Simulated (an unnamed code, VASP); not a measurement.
**SbTePd: VASP beside the unnamed code**

File INCAR:

```
SYSTEM = SbTePd
  PREC = Accurate
  ENCUT = 600
  EDIFF = 1E-6
  ISMEAR = 0
  SIGMA = 0.1
  LREAL = .FALSE.
  LASPH = .TRUE.
  NELM = 60
  ALGO = Normal
  ISIF = 3
  LWAVE = .FALSE.
  LCHARG = .FALSE.
  GGA = PE
  IBRION = 2
  NSW = 100
  EDIFFG = -0.01
```

File KPOINTS:

```
regular mesh
0
G
  8 8 6
  0 0 0
```

Contents of POSCAR:

```
SbTePd
1.0
    4.5802592967      0.0000000000      0.0000000000
    0.0000000000      4.5802592967      0.0000000000
    0.0000000000      0.0000000000      7.1121749342
Sb Te Pd
2 2 2
Direct
    0.5000000000      0.0000000000      0.2458453493
    0.0000000000      0.5000000000      0.7541546507
    0.5000000000      0.0000000000      0.7144237160
    0.0000000000      0.5000000000      0.2855762840
    0.0000000000      0.0000000000      0.0000000000
    0.5000000000      0.5000000000      0.0000000000
```

Input for the unnamed code:

```yaml
crystal:
  lattice:
    - [4.5802592967, 0.0, 0.0]
    - [0.0, 4.5802592967, 0.0]
    - [0.0, 0.0, 7.1121749342]
  atoms:
    - { symbol: Sb, position: [0.5, 0.0, 0.2458453493] }
    - { symbol: Sb, position: [0.0, 0.5, 0.7541546507] }
    - { symbol: Te, position: [0.5, 0.0, 0.714423716] }
    - { symbol: Te, position: [0.0, 0.5, 0.285576284] }
    - { symbol: Pd, position: [0.0, 0.0, 0.0] }
    - { symbol: Pd, position: [0.5, 0.5, 0.0] }
basis:
  ecutwfc: 420
kpoints:
  mp_grid: { grid: [8, 8, 6] }
hamiltonian:
  xc: pbe
scf:
  occupations: { method: gaussian, width: 0.1 }
output:
  forces: true
  stress: true
  eigenvalues: true
relax:
  adjacent_minimum: "off"
  f_tol: 0.01
  max_steps: 80
  cell: { stress_tol: 0.05 }
```

Alike in both runs: task relaxation of cell and atoms; functional PBE; k mesh 8 × 8 × 6; occupations gaussian, width 0.1 eV; no spin polarisation.

|  | VASP | unnamed code |
| --- | --- | --- |
| version | VASP 6.6.1 | unnamed code |
| potentials or method | VASP PAW PBE potentials, release 64 (Sb, Te, Pd) | scalar-relativistic, plane waves, PAW |
| plane-wave cutoff (eV) | 600 | 420 |
| valence electrons in the cell | 42 | 98 |

The unnamed code gave:

```
gap on the k mesh at the Fermi level, each at its own relaxed structure (eV)  : none
relaxed volume (Å³/atom)                                                      : 25.04
relaxed length of the cell vector where the two differ most in proportion (Å) : 4.557
```

**Question.** Which values does VASP return?

**Answer.** gap on the k mesh at the Fermi level, each at its own relaxed structure (eV): none; relaxed volume (Å³/atom): 24.98; relaxed length of the cell vector where the two differ most in proportion (Å): 4.553.

A gap of «none» marks a metal or a gap that the smearing closes. VASP's potentials hold 42 valence electrons a cell and the unnamed code's 98, so a difference there can come from the potentials and not from the codes.

Spin-orbit coupling is off throughout.

Run times:

|  | VASP | unnamed code |
| --- | --- | --- |
| wall time | not given | 225 s |
| run on | 1 core | 1 thread |
| processor | Intel Xeon 6975P-C (Granite Rapids) | Arm Neoverse V1 |
| launch command | `mpirun -np 1 vasp_std > vasp.out` | `dft run input.yaml --threads 1 --pin off --max-ram 2560MiB --backend cpu --events-out ev --progress --plain --runs-dir out` |

Each run was timed once on a host shared with other jobs, which can slow it. The unnamed code's time covers its whole relaxation, of 7 steps. The unnamed code was a development build. These times show the scale of the cost.
